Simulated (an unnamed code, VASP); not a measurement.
One calculation of GaN, two programs

POSCAR

```
GaN
1.0
    3.1799996605      0.0000000000      0.0000000000
   -1.5899998303      2.7539604900      0.0000000000
    0.0000000000      0.0000000000      5.0368500000
Ga N
2 2
Direct
    0.3333333333      0.6666666667      0.0000000000
    0.6666666667      0.3333333333      0.5000000000
    0.3333333333      0.6666666667      0.3750000000
    0.6666666667      0.3333333333      0.8750000000
```

INCAR.step1

```
SYSTEM = GaN
  PREC = Accurate
  ENCUT = 520
  ISMEAR = 0
  SIGMA = 0.05
  LREAL = .False.
  LASPH = .True.
  NELM = 80
  NBANDS = 26
  GGA = PE
  ALGO = Normal
  EDIFF = 1E-4
  LWAVE = .True.
  LCHARG = .False.
```

File INCAR.step2:

```
SYSTEM = GaN
  PREC = Accurate
  ENCUT = 520
  EDIFF = 1E-6
  ISMEAR = 0
  SIGMA = 0.05
  LREAL = .False.
  LASPH = .True.
  NELM = 80
  ALGO = Normal
  ISIF = 2
  LWAVE = .False.
  LCHARG = .False.
  METAGGA = R2SCAN
  LMIXTAU = .True.
  NBANDS = 26
  ISTART = 1
```

Contents of KPOINTS:

```
regular mesh
0
Gamma
  12 12 6
  0 0 0
```

Input for the unnamed code:

```yaml
crystal:
  lattice:
    - [3.1799996605, 0.0, 0.0]
    - [-1.5899998303, 2.75396049, 0.0]
    - [0.0, 0.0, 5.03685]
  atoms:
    - { symbol: Ga, position: [0.3333333333, 0.6666666667, 0.0] }
    - { symbol: Ga, position: [0.6666666667, 0.3333333333, 0.5] }
    - { symbol: "N", position: [0.3333333333, 0.6666666667, 0.375] }
    - { symbol: "N", position: [0.6666666667, 0.3333333333, 0.875] }
basis:
  ecutwfc: 500
kpoints:
  mp_grid: { grid: [12, 12, 6] }
hamiltonian:
  xc: r2scan
scf:
  occupations: { method: gaussian, width: 0.05 }
output:
  forces: true
  stress: true
  eigenvalues: true
  write_density: true
  write_potential: true
  elf: true
  volumetric_format: npy
```

Change from the starting cell: strain +0.000 along x and y, -0.025 along z, atoms carried along.

Alike in both runs: task single point; functional r2SCAN; k mesh 12 × 12 × 6; occupations gaussian, width 0.05 eV; no spin polarisation.

```csv
,VASP,unnamed code
version,VASP 6.6.1,unnamed code
potentials or method,"VASP PAW PBE potentials, release 64 (Ga_d, N)","scalar-relativistic, plane waves, PAW"
plane-wave cutoff (eV),520,500
valence electrons in the cell,36,36
```

The unnamed code gave:

* gap on the k mesh at the Fermi level (eV): 2.59
* least direct gap on the mesh (eV): 2.59
* pressure (GPa): 6.8
* traceless stress, the component that is largest in VASP (GPa): 9.23
* rms of the force components (eV/Å): 0.297

Task: What did VASP give for the same quantities?

Result: gap on the k mesh at the Fermi level (eV): 2.59; least direct gap on the mesh (eV): 2.59; pressure (GPa): 8.0; traceless stress, the component that is largest in VASP (GPa): 9.24; rms of the force components (eV/Å): 0.306.

VASP's potentials were made for PBE, not for r2SCAN. Atom by atom the forces differ by 0.009 eV/Å (rms over components).

Run times:

|  | unnamed code | VASP |
| --- | --- | --- |
| wall time | 39 s | not given |
| run on | 1 thread | 1 core |
| processor | Intel Xeon at 2.5 GHz (Skylake/Cascade Lake) | Intel Xeon 6975P-C (Granite Rapids) |
| launch command | `dft run input.yaml --threads 1 --pin off --max-ram 2560MiB --backend cpu --events-out ev --progress --plain --runs-dir out` | `mpirun -np 1 vasp_std > vasp.out` |

Each run was timed once on a host shared with other jobs, which can slow it. A run may also have computed things that aren't shown. The unnamed code was a development build. These times show the scale of the cost.
